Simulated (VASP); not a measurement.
# SnO in VASP: further runs

SnO is run at these levels: PBE, r2SCAN; tasks: single point.

Everything below comes from runs of VASP 6.6.1. Logs are shortened: lines on timing, memory, paths and dates and some standing lists are left out, and cuts for length are marked.

## 1. The cell of the first run

The cell holds a slab with vacuum, 2 atoms: a = 3.302 Å, b = 3.302 Å, c = 25.803 Å, α = 90.00°, β = 90.00°, γ = 120.00°.

## 2. Single point, PBE

File INCAR:

```
PREC = Accurate
ENCUT = 520
EDIFF = 1E-6
ISMEAR = 0
SIGMA = 0.01
LREAL = False
LASPH = True
NELM = 120
ALGO = Normal
ISIF = 2
LWAVE = False
LCHARG = False
LDIPOL = True
IDIPOL = 3
DIPOL = 0.5 0.5 0.318
GGA = PE
NBANDS = 17
GGA_COMPAT = False
NELMDL = -8
```

File KPOINTS:

```
Automatic mesh
0
Gamma
  12 12 1
```

File POSCAR:

```
SnO
1.0
    3.3022425358      0.0000000000      0.0000000000
   -1.6511212679      2.8598259255      0.0000000000
    0.0000000000      0.0000000000     25.8029622039
Sn O
1 1
Direct
    0.3333333333      0.6666666667      0.2984939568
    0.6666666667      0.3333333333      0.3370919837
```

Potentials or basis: VASP PAW PBE potentials, release 64 (Sn_d, O).

Run with:

```bash
> cat potpaw_PBE.64/Sn_d/POTCAR potpaw_PBE.64/O/POTCAR > POTCAR
> mpirun -np 1 vasp_std > vasp.out
```

OUTCAR:

```text
PREC = Accurate
   ENCUT = 520
   EDIFF = 1E-6
   ISMEAR = 0
   LREAL = False
   LASPH = True
   NELM = 120
   ISIF = 2
   GGA = PE
   NELMDL = -8

 ion  position               nearest neighbor table
   1  0.333  0.667  0.298-   2 2.15   2 2.15   2 2.15
   2  0.667  0.333  0.337-   1 2.15   1 2.15   1 2.15

  LATTYP: Found a hexagonal cell.
 ALAT       =     3.3022425358
 C/A-ratio  =     7.8137695594

  Lattice vectors:

 A1 = (   3.3022425358,   0.0000000000,   0.0000000000)
 A2 = (  -1.6511212679,   2.8598259255,   0.0000000000)
 A3 = (   0.0000000000,   0.0000000000,  25.8029622039)

Analysis of symmetry for initial positions (statically):
=====================================================================
 Subroutine PRICEL returns:
 Original cell was already a primitive cell.

 Routine SETGRP: Setting up the symmetry group for a
 hexagonal supercell.

 Subroutine GETGRP returns: Found  6 space group operations
 (whereof  6 operations were pure point group operations)
 out of a pool of 24 trial point group operations.

The static configuration has the point symmetry C_3v.

Analysis of symmetry for dynamics (positions and initial velocities):
=====================================================================
 Subroutine PRICEL returns:
 Original cell was already a primitive cell.

 Routine SETGRP: Setting up the symmetry group for a
 hexagonal supercell.

 Subroutine GETGRP returns: Found  6 space group operations
 (whereof  6 operations were pure point group operations)
 out of a pool of 24 trial point group operations.

The dynamic configuration has the point symmetry C_3v.

 Subroutine INISYM returns: Found  6 space group operations
 (whereof  6 operations are pure point group operations),
 and found     1 'primitive' translations

----------------------------------------------------------------------------------------

                                     Primitive cell

  volume of cell :     243.6790

  direct lattice vectors                    reciprocal lattice vectors
     3.302242536  0.000000000  0.000000000     0.302824517  0.174835816  0.000000000
    -1.651121268  2.859825926  0.000000000     0.000000000  0.349671632  0.000000000
     0.000000000  0.000000000 25.802962204     0.000000000  0.000000000  0.038755240

  length of vectors
     3.302242536  3.302242536 25.802962204     0.349671632  0.349671632  0.038755240

  position of ions in fractional coordinates (direct lattice)
     0.333333333  0.666666667  0.298493957
     0.666666667  0.333333333  0.337091984

  ion indices of the primitive-cell ions
   primitive index   ion index
                 1           1
                 2           2

----------------------------------------------------------------------------------------

 KPOINTS: Automatic mesh

Automatic generation of k-mesh.
 Grid dimensions read from file:
 generate k-points for:   12   12    1

 Generating k-lattice:

  Cartesian coordinates                     Fractional coordinates (reciprocal lattice)
     0.025235376  0.014569651  0.000000000     0.083333333 -0.000000000  0.000000000
     0.000000000  0.029139303  0.000000000     0.000000000  0.083333333  0.000000000
     0.000000000  0.000000000  0.038755240     0.000000000  0.000000000  1.000000000

  Length of vectors
     0.029139303  0.029139303  0.038755240

  Shift w.r.t. Gamma in fractional coordinates (k-lattice)
     0.000000000  0.000000000  0.000000000

 Subroutine IBZKPT returns following result:
 ===========================================

 Found     19 irreducible k-points:

 Following reciprocal coordinates:
            Coordinates               Weight
  0.000000  0.000000  0.000000      1.000000
  0.083333 -0.000000  0.000000      6.000000
  0.166667 -0.000000  0.000000      6.000000
  0.250000 -0.000000  0.000000      6.000000
  0.333333 -0.000000  0.000000      6.000000
  0.416667 -0.000000  0.000000      6.000000
[... 11 lines left out ...]
  0.333333  0.250000  0.000000     12.000000
  0.333333  0.333333  0.000000      2.000000
   k-points           NKPTS =     19   k-points in BZ     NKDIM =     19   number of bands    NBANDS=     17
   number of dos      NEDOS =    301   number of ions     NIONS =      2
   total plane-waves  NPLWV = 150528
   dimension x,y,z NGX =    28 NGY =   28 NGZ =  192
   dimension x,y,z NGXF=    56 NGYF=   56 NGZF=  384
   ions per type =               1   1
   NGX,Y,Z   is equivalent  to a cutoff of  14.10, 14.10, 12.37 a.u.
   NGXF,Y,Z  is equivalent  to a cutoff of  28.19, 28.19, 24.74 a.u.
 SYSTEM =  unknown system
   PREC   = accura    normal or accurate (medium, high low for compatibility)
   ISTART =      0    job   : 0-new  1-cont  2-samecut
   ICHARG =      2    charge: 1-file 2-atom 10-const
   ISPIN  =      1    spin polarized calculation?
   LNONCOLLINEAR =      F non collinear calculations
   LSORBIT =      F    spin-orbit coupling
   LASPH  =      T    aspherical Exc in radial PAW
   ENCUT  =  520.0 eV  38.22 Ry    6.18 a.u.   6.14  6.14 47.98*2*pi/ulx,y,z
   NELM   =    120;   NELMIN=  2; NELMDL= -8     # of ELM steps
   EDIFF  = 0.1E-05   stopping-criterion for ELM
   LREAL  =      F    real-space projection
   EDIFFG = 0.1E-04   stopping-criterion for IOM
   NSW    =      0    number of steps for IOM
   IBRION =     -1    ionic relax: 0-MD 1-quasi-New 2-CG
   NFREE  =      0    steps in history (QN), initial steepest desc. (CG)
   ISIF   =      2    stress and relaxation
   ISYM   =      2    0-nonsym 1-usesym 2-fastsym
   POTIM  = 0.5000    time-step for ionic-motion
   TEBEG  =    0.0;   TEEND  =   0.0 temperature during run
   PSTRESS=    0.0 pullay stress
   NELECT =      20.0000    total number of electrons
   NUPDOWN=      -1.0000    fix difference up-down
   EMIN   =  10.00;   EMAX   =-10.00  energy-range for DOS
   EFERMI =   0.00;   METHOD = LEGACY
   ISMEAR =     0;   SIGMA  =   0.01  broadening in eV -4-tet -1-fermi 0-gaus
   EFERMI_NEDOS =   21; number of points for ismear=-14 and -15
   IALGO  =     38    algorithm
   IMIX   =      4    mixing-type and parameters
     AMIX     =   0.40;   BMIX     =  1.00
     AMIX_MAG =   1.60;   BMIX_MAG =  1.00
  volume/ion in A,a.u.               =     121.84       822.21
  Fermi-wavevector in a.u.,A,eV,Ry     =   0.711452  1.344449  6.886774  0.506164
  Thomas-Fermi vector in A             =   1.798567
   LORBIT       =      0    0 simple, 1 ext, 2 COOP (PROOUT), +10 PAW based schemes
   GGA     = PE    functional components
   LHFCALC =     F    Hartree Fock is set to
   AEXX    =    0.0000 exact exchange contribution
   IVDW    =     0    specifies the selected vdW correction
   LEPSILON=     F    determine dielectric tensor
   LRPA    =     F    only Hartree local field effects (RPA)
 non-spin polarized calculation
 Gauss-broadening in eV      SIGMA  =   0.01
  energy-cutoff  :      520.00
  volume of cell :      243.68
 maximum number of plane-waves:      6606
 NGX is ok and might be reduce to    28
   NGX = 13   NGY = 13   NGZ = 95

 number of electron      19.9999996 magnetization

 dipolmoment           0.000000      0.000000      0.070691 electrons x Angstroem

 Free energy of the ion-electron system (eV)
  ---------------------------------------------------
  ext. energy  EPLUGINS =         0.00000000
  ---------------------------------------------------
  free energy    TOTEN  =       -10.65867451 eV

  energy without entropy =      -10.65867451  energy(sigma->0) =      -10.65867451

 E-fermi :  -4.0090     XC(G=0):  -1.9439

 val. band max:       -4.0806710615   @ k =   0.3333   0.3333   0.0000
 cond. band min:      -2.4759505337   @ k =   0.5000  -0.0000   0.0000
 fundamental gap:      1.6047205279
 Fermi energy:        -4.0089574215

 k-point     1 :       0.0000    0.0000    0.0000
  band No.  band energies     occupation
      1     -24.9879      2.00000
      2     -24.9804      2.00000
      3     -24.9804      2.00000
      4     -24.7892      2.00000
      5     -24.7892      2.00000
      6     -22.5900      2.00000
[... 9 lines left out ...]
     16       2.8365      0.00000
     17       3.7791      0.00000

 k-point     2 :       0.0833   -0.0000    0.0000
  band No.  band energies     occupation
      1     -25.0430      2.00000
      2     -24.9678      2.00000
      3     -24.9405      2.00000
      4     -24.8016      2.00000
      5     -24.7908      2.00000
      6     -22.5110      2.00000
[... 9 lines left out ...]
     16       2.9542      0.00000
     17       3.7366      0.00000

 k-point     3 :       0.1667   -0.0000    0.0000
  band No.  band energies     occupation
      1     -25.1282      2.00000
      2     -24.9334      2.00000
      3     -24.9015      2.00000
      4     -24.8248      2.00000
      5     -24.7950      2.00000
      6     -22.2961      2.00000
[... 9 lines left out ...]
     16       2.9996      0.00000
     17       3.3274      0.00000

 k-point     4 :       0.2500   -0.0000    0.0000
  band No.  band energies     occupation
      1     -25.2286      2.00000
      2     -24.8879      2.00000
      3     -24.8872      2.00000
      4     -24.8219      2.00000
      5     -24.7987      2.00000
      6     -21.9995      2.00000
[... 9 lines left out ...]
     16       3.6275      0.00000
     17       3.9299      0.00000
[... 243 lines left out ...]
      1     -25.3579      2.00000
      2     -24.8815      2.00000
      3     -24.8742      2.00000
      4     -24.8267      2.00000
      5     -24.7525      2.00000
      6     -21.3610      2.00000
[... 9 lines left out ...]
     16       5.0717      0.00000
     17       5.4567      0.00000

 k-point    18 :       0.3333    0.2500    0.0000
  band No.  band energies     occupation
      1     -25.3756      2.00000
      2     -24.8776      2.00000
      3     -24.8728      2.00000
      4     -24.8211      2.00000
      5     -24.7576      2.00000
      6     -21.2348      2.00000
[... 9 lines left out ...]
     16       5.9878      0.00000
     17       6.3551      0.00000

 k-point    19 :       0.3333    0.3333    0.0000
  band No.  band energies     occupation
      1     -25.3761      2.00000
      2     -24.8819      2.00000
      3     -24.8497      2.00000
      4     -24.8402      2.00000
      5     -24.7627      2.00000
      6     -21.1870      2.00000
[... 9 lines left out ...]
     16       6.1893      0.00000
     17       6.5495      0.00000

------------------------ aborting loop because EDIFF is reached ----------------------------------------

 vacuum level on the upper side and lower side of the slab       (xc-potential included)         0.656        -0.670

  FORCE on cell =-STRESS in cart. coord.  units (eV):
  Direction    XX          YY          ZZ          XY          YZ          ZX
  --------------------------------------------------------------------------------------
  -------------------------------------------------------------------------------------
  Total        1.0526569      1.0526569      0.4587438      0.0000000      0.0000000     -0.0000000
  in kB        6.9211662      6.9211662      3.0162173      0.0000000      0.0000000     -0.0000000
  external PRESSURE =       5.6195166 kB  Pullay stress =       0.0000000 kB

 VOLUME and BASIS-vectors are now :
 -----------------------------------------------------------------------------
  energy-cutoff  :      520.00
  volume of cell :      243.68
      direct lattice vectors                 reciprocal lattice vectors
     3.302242536  0.000000000  0.000000000     0.302824517  0.174835816  0.000000000
    -1.651121268  2.859825926  0.000000000     0.000000000  0.349671632  0.000000000
     0.000000000  0.000000000 25.802962204     0.000000000  0.000000000  0.038755240

 POSITION                                       TOTAL-FORCE (eV/Angst)
 -----------------------------------------------------------------------------------
     -0.00000      1.90655      7.70203        -0.000000      0.000000     -0.492106
      1.65112      0.95328      8.69797         0.000000      0.000000      0.492106
 -----------------------------------------------------------------------------------
    total drift:                               -0.000000      0.000000      0.000958

  FREE ENERGIE OF THE ION-ELECTRON SYSTEM (eV)
  ---------------------------------------------------
  free  energy   TOTEN  =       -10.6586745081 eV

  energy  without entropy=      -10.6586745081  energy(sigma->0) =      -10.65867451

 vacuum level on the upper side and lower side of the slab         2.374         0.953
```

Wall time 2.3 min (1 thread of Intel Xeon Platinum 8375C at 2.90GHz (Ice Lake), shared host); peak memory 0.43 GiB.

What came out:

- Free energy: -10.6587 eV
- Largest force: 0.492 eV/Å
- Band gap on the k mesh: 1.60 eV (least direct gap 2.08 eV)

Forces on the atoms (eV/Å):
```
Sn   0.000  0.000 -0.492
O    0.000  0.000  0.492
```

Levels at points of the mesh, in eV from the valence-band top:
```
           k point  band 6  band 7  band 8  band 9  band 10  band 11  band 12  band 13  band 14  band 15
(0.00, 0.00, 0.00)  -18.51   -6.77   -2.67   -2.67    -1.47     1.66     4.90     5.52     6.12     6.56
(0.50, 0.00, 0.00)  -17.29   -7.24   -3.64   -3.50    -0.47     1.60     5.66     7.61     7.86     9.08
```

Caveat: spin-orbit coupling is left out, which moves the levels of the heavy elements.

## 3. Single point, r2SCAN

POSCAR is that of step 2.

File INCAR.step1:

```
PREC = Accurate
ENCUT = 580
ISMEAR = 0
SIGMA = 0.01
LREAL = F
LASPH = T
NELM = 120
LDIPOL = T
IDIPOL = 3
DIPOL = 0.5 0.5 0.318
NBANDS = 17
GGA = PE
ALGO = Normal
EDIFF = 1E-5
LWAVE = T
LCHARG = F
GGA_COMPAT = F
NELMDL = -8
```

File INCAR.step2:

```
PREC = Accurate
ENCUT = 580
EDIFF = 1E-6
ISMEAR = 0
SIGMA = 0.01
LREAL = F
LASPH = T
NELM = 120
ALGO = Normal
ISIF = 2
LWAVE = F
LCHARG = F
LDIPOL = T
IDIPOL = 3
DIPOL = 0.5 0.5 0.318
METAGGA = R2SCAN
LMIXTAU = T
NBANDS = 17
ISTART = 1
GGA_COMPAT = F
```

File KPOINTS:

```
regular mesh
0
Gamma
  12 12 1
```

Potentials or basis: VASP PAW PBE potentials, release 64 (Sn_d, O).

Run with:

```bash
> cat potpaw_PBE.64/Sn_d/POTCAR potpaw_PBE.64/O/POTCAR > POTCAR
> cp INCAR.step1 INCAR
> mpirun -np 1 vasp_std > vasp.out
> cp INCAR.step2 INCAR
> mpirun -np 1 vasp_std > vasp.out
```

It took 9.1 min on 1 thread of Intel Xeon Platinum 8375C at 2.90GHz (Ice Lake), shared host; peak memory 0.49 GiB.

The run converged. Its results:

```yaml
Free_energy: -32.6125 eV
Largest_force: 0.107 eV/Å
Band_gap_on_the_k_mesh: 1.85 eV (least direct gap 2.34 eV)
```

Forces on the atoms (eV/Å):
```
Sn   0.000  0.000 -0.107
O    0.000  0.000  0.107
```

Levels at points of the mesh, in eV from the valence-band top:
| k point | band 8 | band 9 | band 10 | band 11 | band 12 | band 13 |
| --- | --- | --- | --- | --- | --- | --- |
| (0.00, 0.00, 0.00) | -2.87 | -2.87 | -1.59 | 2.05 | 5.44 | 5.96 |
| (0.50, 0.00, 0.00) | -3.83 | -3.71 | -0.50 | 1.85 | 6.21 | 8.10 |

Caveat: the PAW data sets were made with another functional, which shifts forces and pressure a little; spin-orbit coupling is left out, which moves the levels of the heavy elements.
